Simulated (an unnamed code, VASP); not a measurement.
Two plane-wave programs on Na4Ge3W

INCAR

```
  PREC = Accurate
  ENCUT = 600
  EDIFF = 1E-6
  ISMEAR = 0
  SIGMA = 0.1
  LREAL = False
  LASPH = True
  NELM = 100
  ALGO = Fast
  ISIF = 3
  LWAVE = False
  LCHARG = False
  GGA = PE
  IBRION = 2
  NSW = 90
  EDIFFG = -0.04
```

Contents of KPOINTS:

```
Automatic mesh
0
Gamma
  4 4 4
```

The input POSCAR:

```
Na4Ge3W
1.0
    5.0286176500      0.0000000000      0.0000000000
    0.0000000000      5.0286176500      0.0000000000
    0.0000000000      0.0000000000      5.0286176500
Na Ge W
4 3 1
Direct
    0.5000000000      0.0000000000      0.0000000000
    0.5000000000      0.5000000000      0.5000000000
    0.0000000000      0.0000000000      0.5000000000
    0.0000000000      0.5000000000      0.0000000000
    0.0000000000      0.5000000000      0.5000000000
    0.5000000000      0.0000000000      0.5000000000
    0.5000000000      0.5000000000      0.0000000000
    0.0000000000      0.0000000000      0.0000000000
```

Input for the unnamed code:

```yaml
crystal:
  lattice:
    - [5.02861765, 0.0, 0.0]
    - [0.0, 5.02861765, 0.0]
    - [0.0, 0.0, 5.02861765]
  atoms:
    - { symbol: Na, position: [0.5, 0.0, 0.0] }
    - { symbol: Na, position: [0.5, 0.5, 0.5] }
    - { symbol: Na, position: [0.0, 0.0, 0.5] }
    - { symbol: Na, position: [0.0, 0.5, 0.0] }
    - { symbol: Ge, position: [0.0, 0.5, 0.5] }
    - { symbol: Ge, position: [0.5, 0.0, 0.5] }
    - { symbol: Ge, position: [0.5, 0.5, 0.0] }
    - { symbol: W, position: [0.0, 0.0, 0.0] }
basis:
  ecutwfc: 420
kpoints:
  mp_grid: { grid: [4, 4, 4] }
hamiltonian:
  xc: pbe
scf:
  occupations: { method: gaussian, width: 0.1 }
  lower_state_search: "off"
output:
  forces: true
  stress: true
  eigenvalues: true
relax:
  adjacent_minimum: "off"
  f_tol: 0.04
  max_steps: 70
  cell: { stress_tol: 0.4 }
```

Change from the starting cell: species swapped into the Mg3VO4 type (Pm-3m, No. 221).

Alike in both runs: task relaxation of cell and atoms; functional PBE; k mesh 4 × 4 × 4; occupations gaussian, width 0.1 eV; no spin polarisation.

```csv
,VASP,unnamed code
version,VASP 6.6.1,unnamed code
potentials or method,"VASP PAW PBE potentials, release 64 (Na_pv, Ge_d, W_sv), cutoff 600 eV","scalar-relativistic, plane waves, PAW"
valence electrons in the cell,84,92
```

|  | VASP | unnamed code | unnamed code less VASP |
| --- | --- | --- | --- |
| gap on the k mesh at the Fermi level, each at its own relaxed structure (eV) | none | none | - |
| relaxed volume (Å³/atom) | 24.92 | 25.03 | +0.113 |
| relaxed length of the cell vector where the two differ most in proportion (Å) | 5.842 | 5.851 | +0.0088 |

A gap of «none» marks a metal or a gap that the smearing closes. VASP's potentials hold 84 valence electrons a cell and the unnamed code's 92, so a difference there can come from the potentials and not from the codes.

Neither program's run includes spin-orbit coupling. Noted on VASP's run: the volume moved by over 15 %.

Cost of the runs:

- unnamed code: 54 s of wall time on 1 thread of an Arm Neoverse V1, started by `dft run input.yaml --threads 1 --pin off --max-ram 2048MiB --backend cpu --events-out ev --progress --plain --runs-dir out`.

Each run was timed once on a shared host, so it is rough. The unnamed code's time covers its whole relaxation, of 9 steps. The unnamed code was a development build.
